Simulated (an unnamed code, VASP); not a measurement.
## Zr: VASP beside the unnamed code

```
CELL_PARAMETERS angstrom
-1.79190 1.79190 1.81000
1.79190 -1.79190 1.81000
1.79190 1.79190 -1.81000
ATOMIC_POSITIONS crystal
Zr 0.00000 0.00000 0.00000
```

Change from the starting cell: equal xx and yy strain of -1 %.

Alike in both runs: task single point; functional LDA; k mesh 16 × 16 × 16; occupations fermi-dirac, width 0.03 eV; no spin polarisation.

```csv
,VASP,unnamed code
version,VASP 6.6.1,unnamed code
potentials or method,"VASP PAW LDA potentials, release 64 (Zr_sv), cutoff 520 eV","all-electron LAPW, scalar-relativistic"
```

|  | VASP | unnamed code | unnamed code less VASP |
| --- | --- | --- | --- |
| pressure (GPa) | -8.1 | -8.2 | -0.06 |
| traceless stress, the component that is largest in VASP (GPa) | 0.15 | 0.15 | +0.001 |

LDA's correlation is that of Perdew and Zunger in VASP and of Perdew and Wang (1992) in the unnamed code. The unnamed code ran all-electron here, and VASP with PAW potentials.

Run times:

- unnamed code: 27 s of wall time on 1 thread of an Arm Neoverse V2, started by `dft run input.yaml --threads 1 --pin off --max-ram 3072MiB --backend cpu --events-out ev --progress --plain --runs-dir out`.

Each time is that of a single run on a host shared with other jobs, which can slow it. A time includes anything else that the run computed. The unnamed code was a development build. These times show the scale of the cost.
